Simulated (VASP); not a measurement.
# B2Ru3 in VASP: a series of runs

The runs below take B2Ru3 through single point, with PBE.

Everything below comes from runs of VASP 6.6.1. Logs are shortened: lines on timing, memory, paths and dates and some standing lists are left out, and cuts for length are marked.

## (1) The cell of the first run

The structure is hexagonal, space group P6/mmm (No. 191). The conventional cell has a = 4.070 Å, b = 4.070 Å, c = 4.180 Å, α = 90.00°, β = 90.00°, γ = 120.00°. B (site symmetry -6m2) has 5 Ru at 2.09 to 2.35 Å and 3 B at 2.35 Å within 2.8 Å. Ru (site symmetry -6m2) has 2 B at 2.09 Å and 3 Ru at 2.35 Å within 2.8 Å. Ru (site symmetry 6/mmm) has 6 B at 2.35 Å and 12 Ru at 3.15 Å within 3.2 Å.

The cell was generated, and may not be a known phase.

## (2) Single point, PBE

INCAR

```
PREC = Accurate
ENCUT = 500
EDIFF = 1E-6
ISMEAR = 0
SIGMA = 0.2
LREAL = False
LASPH = True
NELM = 120
ALGO = Normal
ISIF = 2
LWAVE = False
LCHARG = False
GGA = PE
NBANDS = 32
GGA_COMPAT = False
```

KPOINTS

```
regular mesh
0
Gamma
  6 6 3
```

POSCAR

```
B2Ru3
1.0
    4.0704511910     -0.0000000036      0.0000000000
   -2.0352255924      3.5251141381      0.0000000000
    0.0000000000      0.0000000000      4.1803174840
B Ru
2 3
Direct
    0.3333333333      0.6666666667      0.5000000000
    0.6666666667      0.3333333333      0.5000000000
    0.3333333333      0.6666666667      0.0000000000
    0.6666666667      0.3333333333      0.0000000000
    0.0000000000      0.0000000000      0.5000000000
```

Potentials or basis: VASP PAW PBE potentials, release 64 (B, Ru_pv).

Command:

```bash
cat potpaw_PBE.64/B/POTCAR potpaw_PBE.64/Ru_pv/POTCAR > POTCAR
mpirun -np 1 vasp_std > vasp.out
```

OUTCAR:

```text
PREC = Accurate
   ENCUT = 500
   EDIFF = 1E-6
   ISMEAR = 0
   LREAL = False
   LASPH = True
   NELM = 120
   ISIF = 2
   GGA = PE

 ion  position               nearest neighbor table
   1  0.333  0.667  0.500-   3 2.09   3 2.09   5 2.35   5 2.35   5 2.35
   2  0.667  0.333  0.500-   4 2.09   4 2.09   5 2.35   5 2.35   5 2.35
   3  0.333  0.667  0.000-   1 2.09   1 2.09   4 2.35   4 2.35   4 2.35   5 3.15   5 3.15   5 3.15
                             5 3.15   5 3.15   5 3.15
   4  0.667  0.333  0.000-   2 2.09   2 2.09   3 2.35   3 2.35   3 2.35   5 3.15   5 3.15   5 3.15
                             5 3.15   5 3.15   5 3.15
   5  0.000  0.000  0.500-   1 2.35   2 2.35   2 2.35   1 2.35   2 2.35   1 2.35   3 3.15   4 3.15
                             3 3.15   4 3.15   4 3.15   4 3.15   3 3.15   3 3.15   4 3.15   3 3.15

  LATTYP: Found a hexagonal cell.
 ALAT       =     4.0704511910
 C/A-ratio  =     1.0269911830

  Lattice vectors:

 A1 = (   4.0704511910,  -0.0000000036,   0.0000000000)
 A2 = (  -2.0352255924,   3.5251141381,   0.0000000000)
 A3 = (   0.0000000000,   0.0000000000,   4.1803174840)

Analysis of symmetry for initial positions (statically):
=====================================================================
 Subroutine PRICEL returns:
 Original cell was already a primitive cell.

 Routine SETGRP: Setting up the symmetry group for a
 hexagonal supercell.

 Subroutine GETGRP returns: Found 24 space group operations
 (whereof 24 operations were pure point group operations)
 out of a pool of 24 trial point group operations.

The static configuration has the point symmetry D_6h.

Analysis of symmetry for dynamics (positions and initial velocities):
=====================================================================
 Subroutine PRICEL returns:
 Original cell was already a primitive cell.

 Routine SETGRP: Setting up the symmetry group for a
 hexagonal supercell.

 Subroutine GETGRP returns: Found 24 space group operations
 (whereof 24 operations were pure point group operations)
 out of a pool of 24 trial point group operations.

The dynamic configuration has the point symmetry D_6h.

 Subroutine INISYM returns: Found 24 space group operations
 (whereof 24 operations are pure point group operations),
 and found     1 'primitive' translations

----------------------------------------------------------------------------------------

                                     Primitive cell

  volume of cell :      59.9826

  direct lattice vectors                    reciprocal lattice vectors
     4.070451191 -0.000000004  0.000000000     0.245673011  0.141839379  0.000000000
    -2.035225592  3.525114138  0.000000000     0.000000000  0.283678758  0.000000000
     0.000000000  0.000000000  4.180317484     0.000000000  0.000000000  0.239216281

  length of vectors
     4.070451191  4.070451191  4.180317484     0.283678758  0.283678758  0.239216281

  position of ions in fractional coordinates (direct lattice)
     0.333333333  0.666666667  0.500000000
     0.666666667  0.333333333  0.500000000
     0.333333333  0.666666667  0.000000000
     0.666666667  0.333333333  0.000000000
     0.000000000  0.000000000  0.500000000

  ion indices of the primitive-cell ions
   primitive index   ion index
                 1           1
                 2           2
                 3           3
                 4           4
                 5           5

----------------------------------------------------------------------------------------

 KPOINTS: regular mesh

Automatic generation of k-mesh.
 Grid dimensions read from file:
 generate k-points for:    6    6    3

 Generating k-lattice:

  Cartesian coordinates                     Fractional coordinates (reciprocal lattice)
     0.040945502  0.023639896  0.000000000     0.166666667  0.000000000  0.000000000
     0.000000000  0.047279793  0.000000000     0.000000000  0.166666667  0.000000000
     0.000000000  0.000000000  0.079738760     0.000000000  0.000000000  0.333333333

  Length of vectors
     0.047279793  0.047279793  0.079738760

  Shift w.r.t. Gamma in fractional coordinates (k-lattice)
     0.000000000  0.000000000  0.000000000

 Subroutine IBZKPT returns following result:
 ===========================================

 Found     14 irreducible k-points:

 Following reciprocal coordinates:
            Coordinates               Weight
  0.000000  0.000000  0.000000      1.000000
  0.166667  0.000000  0.000000      6.000000
  0.333333  0.000000  0.000000      6.000000
  0.500000  0.000000  0.000000      3.000000
  0.166667  0.166667  0.000000      6.000000
  0.333333  0.166667  0.000000     12.000000
  0.333333  0.333333  0.000000      2.000000
  0.000000  0.000000  0.333333      2.000000
  0.166667  0.000000  0.333333     12.000000
  0.333333  0.000000  0.333333     12.000000
  0.500000  0.000000  0.333333      6.000000
  0.166667  0.166667  0.333333     12.000000
  0.333333  0.166667  0.333333     24.000000
  0.333333  0.333333  0.333333      4.000000
   k-points           NKPTS =     14   k-points in BZ     NKDIM =     14   number of bands    NBANDS=     32
   number of dos      NEDOS =    301   number of ions     NIONS =      5
   total plane-waves  NPLWV =  27000
   dimension x,y,z NGX =    30 NGY =   30 NGZ =   30
   dimension x,y,z NGXF=    60 NGYF=   60 NGZF=   60
   ions per type =               2   3
   NGX,Y,Z   is equivalent  to a cutoff of  12.25, 12.25, 11.93 a.u.
   NGXF,Y,Z  is equivalent  to a cutoff of  24.51, 24.51, 23.86 a.u.
 SYSTEM =  unknown system
   PREC   = accura    normal or accurate (medium, high low for compatibility)
   ISTART =      0    job   : 0-new  1-cont  2-samecut
   ICHARG =      2    charge: 1-file 2-atom 10-const
   ISPIN  =      1    spin polarized calculation?
   LNONCOLLINEAR =      F non collinear calculations
   LSORBIT =      F    spin-orbit coupling
   LASPH  =      T    aspherical Exc in radial PAW
   ENCUT  =  500.0 eV  36.75 Ry    6.06 a.u.   7.42  7.42  7.62*2*pi/ulx,y,z
   NELM   =    120;   NELMIN=  2; NELMDL= -5     # of ELM steps
   EDIFF  = 0.1E-05   stopping-criterion for ELM
   LREAL  =      F    real-space projection
   EDIFFG = 0.1E-04   stopping-criterion for IOM
   NSW    =      0    number of steps for IOM
   IBRION =     -1    ionic relax: 0-MD 1-quasi-New 2-CG
   NFREE  =      0    steps in history (QN), initial steepest desc. (CG)
   ISIF   =      2    stress and relaxation
   ISYM   =      2    0-nonsym 1-usesym 2-fastsym
   POTIM  = 0.5000    time-step for ionic-motion
   TEBEG  =    0.0;   TEEND  =   0.0 temperature during run
   PSTRESS=    0.0 pullay stress
   NELECT =      48.0000    total number of electrons
   NUPDOWN=      -1.0000    fix difference up-down
   EMIN   =  10.00;   EMAX   =-10.00  energy-range for DOS
   EFERMI =   0.00;   METHOD = LEGACY
   ISMEAR =     0;   SIGMA  =   0.20  broadening in eV -4-tet -1-fermi 0-gaus
   EFERMI_NEDOS =   21; number of points for ismear=-14 and -15
   IALGO  =     38    algorithm
   IMIX   =      4    mixing-type and parameters
     AMIX     =   0.40;   BMIX     =  1.00
     AMIX_MAG =   1.60;   BMIX_MAG =  1.00
  volume/ion in A,a.u.               =      12.00        80.96
  Fermi-wavevector in a.u.,A,eV,Ry     =   1.519895  2.872185 31.430556  2.310081
  Thomas-Fermi vector in A             =   2.628819
   LORBIT       =      0    0 simple, 1 ext, 2 COOP (PROOUT), +10 PAW based schemes
   GGA     = PE    functional components
   LHFCALC =     F    Hartree Fock is set to
   AEXX    =    0.0000 exact exchange contribution
   IVDW    =     0    specifies the selected vdW correction
   LEPSILON=     F    determine dielectric tensor
   LRPA    =     F    only Hartree local field effects (RPA)
 non-spin polarized calculation
 Gauss-broadening in eV      SIGMA  =   0.20
  energy-cutoff  :      500.00
  volume of cell :       59.98
 maximum number of plane-waves:      1539
 NGX is ok and might be reduce to    30

 number of electron      47.9999970 magnetization

 Free energy of the ion-electron system (eV)
  ---------------------------------------------------
  ext. energy  EPLUGINS =         0.00000000
  ---------------------------------------------------
  free energy    TOTEN  =       -37.88628694 eV

  energy without entropy =      -37.81170640  energy(sigma->0) =      -37.84899667

 E-fermi :   9.9894     XC(G=0): -13.0021

 val. band max:        9.9178949903   @ k =   0.3333   0.3333   0.0000
 cond. band min:      10.0446073439   @ k =   0.3333   0.3333   0.0000
 fundamental gap:      0.1267123536
 Fermi energy:         9.9893579609

 k-point     1 :       0.0000    0.0000    0.0000
  band No.  band energies     occupation
      1     -33.6202      2.00000
      2     -33.6202      2.00000
      3     -33.1105      2.00000
      4     -32.7732      2.00000
      5     -32.7732      2.00000
      6     -32.7705      2.00000
[... 24 lines left out ...]
     31      14.1046      0.00000
     32      15.1181      0.00000

 k-point     2 :       0.1667    0.0000    0.0000
  band No.  band energies     occupation
      1     -33.6473      2.00000
      2     -33.5647      2.00000
      3     -33.0890      2.00000
      4     -32.7900      2.00000
      5     -32.7708      2.00000
      6     -32.7699      2.00000
[... 24 lines left out ...]
     31      15.3521      0.00000
     32      15.6281      0.00000

 k-point     3 :       0.3333    0.0000    0.0000
  band No.  band energies     occupation
      1     -33.6976      2.00000
      2     -33.4279      2.00000
      3     -33.0339      2.00000
      4     -32.8408      2.00000
      5     -32.7708      2.00000
      6     -32.7653      2.00000
[... 24 lines left out ...]
     31      15.4672      0.00000
     32      16.4667      0.00000

 k-point     4 :       0.5000    0.0000    0.0000
  band No.  band energies     occupation
      1     -33.7212      2.00000
      2     -33.3341      2.00000
      3     -32.9897      2.00000
      4     -32.8828      2.00000
      5     -32.7922      2.00000
      6     -32.7638      2.00000
[... 24 lines left out ...]
     31      15.0121      0.00000
     32      16.8522      0.00000

 k-point     5 :       0.1667    0.1667    0.0000
  band No.  band energies     occupation
      1     -33.6938      2.00000
      2     -33.4534      2.00000
      3     -33.0502      2.00000
      4     -32.8256      2.00000
      5     -32.7694      2.00000
      6     -32.7659      2.00000
[... 234 lines left out ...]
     31      15.8427      0.00000
     32      17.1654      0.00000

 k-point    12 :       0.1667    0.1667    0.3333
  band No.  band energies     occupation
      1     -33.6930      2.00000
      2     -33.4504      2.00000
      3     -33.0584      2.00000
      4     -32.8311      2.00000
      5     -32.7602      2.00000
      6     -32.7570      2.00000
[... 24 lines left out ...]
     31      16.0466      0.00000
     32      16.7724      0.00000

 k-point    13 :       0.3333    0.1667    0.3333
  band No.  band energies     occupation
      1     -33.7408      2.00000
      2     -33.2803      2.00000
      3     -33.0126      2.00000
      4     -32.8901      2.00000
      5     -32.7940      2.00000
      6     -32.7585      2.00000
[... 24 lines left out ...]
     31      15.4058      0.00000
     32      16.0493      0.00000

 k-point    14 :       0.3333    0.3333    0.3333
  band No.  band energies     occupation
      1     -33.7712      2.00000
      2     -33.0363      2.00000
      3     -33.0363      2.00000
      4     -32.9546      2.00000
      5     -32.9546      2.00000
      6     -32.7489      2.00000
[... 24 lines left out ...]
     31      15.7494      0.00000
     32      15.7494      0.00000

------------------------ aborting loop because EDIFF is reached ----------------------------------------

  FORCE on cell =-STRESS in cart. coord.  units (eV):
  Direction    XX          YY          ZZ          XY          YZ          ZX
  --------------------------------------------------------------------------------------
  -------------------------------------------------------------------------------------
  Total        0.0032428      0.0032428     -0.1254736     -0.0000000     -0.0000000      0.0000000
  in kB        0.0866175      0.0866175     -3.3514894     -0.0000000     -0.0000000      0.0000000
  external PRESSURE =      -1.0594182 kB  Pullay stress =       0.0000000 kB

 VOLUME and BASIS-vectors are now :
 -----------------------------------------------------------------------------
  energy-cutoff  :      500.00
  volume of cell :       59.98
      direct lattice vectors                 reciprocal lattice vectors
     4.070451191 -0.000000004  0.000000000     0.245673011  0.141839379  0.000000000
    -2.035225592  3.525114138  0.000000000     0.000000000  0.283678758  0.000000000
     0.000000000  0.000000000  4.180317484     0.000000000  0.000000000  0.239216281

 POSITION                                       TOTAL-FORCE (eV/Angst)
 -----------------------------------------------------------------------------------
      0.00000      2.35008      2.09016        -0.000000      0.000000      0.000000
      2.03523      1.17504      2.09016         0.000000     -0.000000     -0.000000
      0.00000      2.35008      0.00000        -0.000000      0.000000      0.000000
      2.03523      1.17504      0.00000         0.000000     -0.000000      0.000000
      0.00000      0.00000      2.09016         0.000000      0.000000      0.000000
 -----------------------------------------------------------------------------------
    total drift:                               -0.000000      0.000000      0.000000

  FREE ENERGIE OF THE ION-ELECTRON SYSTEM (eV)
  ---------------------------------------------------
  free  energy   TOTEN  =       -37.8862869409 eV

  energy  without entropy=      -37.8117064002  energy(sigma->0) =      -37.84899667
```

Run time: 55 s. Hardware: 1 thread of Intel Xeon 8259CL, shared host; peak memory 0.18 GiB.

What came out:

```yaml
Free_energy: -37.8863 eV
Pressure: -0.1 GPa
Band_gap_on_the_k_mesh: zero (bands 24 and 25 overlap by 0.47 eV)
```

Stress tensor (GPa, compression positive):
```
 0.01  0.00  0.00
 0.00  0.01  0.00
 0.00  0.00 -0.34
```

Caveat: the k points lie up to 0.50 Å⁻¹ apart.

## (3) Single point, PBE

This run uses another cell than the first one, of 11.96 Å³/atom.

INCAR

```
ALGO = Normal
EDIFF = 1E-6
ENCUT = 500
GGA = PE
GGA_COMPAT = F
ISIF = 2
ISMEAR = 0
LASPH = T
LCHARG = F
LREAL = F
LWAVE = F
NBANDS = 32
NELM = 120
PREC = Accurate
SIGMA = 0.2
```

KPOINTS

```
k-points
0
Gamma
  5 5 4
```

POSCAR

```
B2Ru3
1.0
    4.0622330768      0.0000000028      0.0000000000
   -2.0311165408      3.5179970392      0.0000000000
    0.0000000000      0.0000000000      4.1851715368
B Ru
2 3
Direct
    0.3333333333      0.6666666667      0.2606064493
    0.6666666667      0.3333333333      0.2606064493
    0.3333333333      0.6666666667      0.7605056154
    0.6666666667      0.3333333333      0.7605056154
    0.0000000000      0.0000000000      0.2603590704
```

Potentials or basis: VASP PAW PBE potentials, release 64 (B, Ru_pv).

Command:

```bash
cat potpaw_PBE.64/B/POTCAR potpaw_PBE.64/Ru_pv/POTCAR > POTCAR
mpirun -np 1 vasp_std > vasp.out
```

Run time: 57 s. Hardware: 1 thread of Intel Xeon 8259CL, shared host; peak memory 0.18 GiB.

Results (log left out):

- Free energy: -37.8708 eV
- Pressure: 0.6 GPa
- Largest force: 0.004 eV/Å
- Band gap on the k mesh: zero (bands 24 and 25 overlap by 1.05 eV)

Forces in eV/Å, atoms in the order of the input:
```
B    0.000  0.000 -0.004
B    0.000  0.000 -0.004
Ru   0.000  0.000  0.003
Ru   0.000  0.000  0.003
Ru   0.000  0.000  0.002
```

Stress tensor (GPa, compression positive):
```
0.74 0.00 0.00
0.00 0.74 0.00
0.00 0.00 0.26
```

Levels at points of the mesh, in eV from the Fermi level:
| k point | band 20 | band 21 | band 22 | band 23 | band 24 | band 25 | band 26 | band 27 | band 28 | band 29 |
| --- | --- | --- | --- | --- | --- | --- | --- | --- | --- | --- |
| (0.00, 0.00, 0.00) | -2.36 | -2.36 | -2.13 | -2.13 | -1.27 | 0.92 | 0.92 | 3.01 | 3.01 | 3.14 |
| (0.00, 0.00, 0.50) | -1.45 | -1.45 | -1.34 | -1.34 | -0.97 | -0.84 | 0.02 | 0.02 | 4.59 | 4.59 |

Caveat: the k points lie up to 0.38 Å⁻¹ apart, too coarse for converged energies and pressures of a metal.

The gap in the log of VASP goes by the Fermi energy; the results here count the filled bands.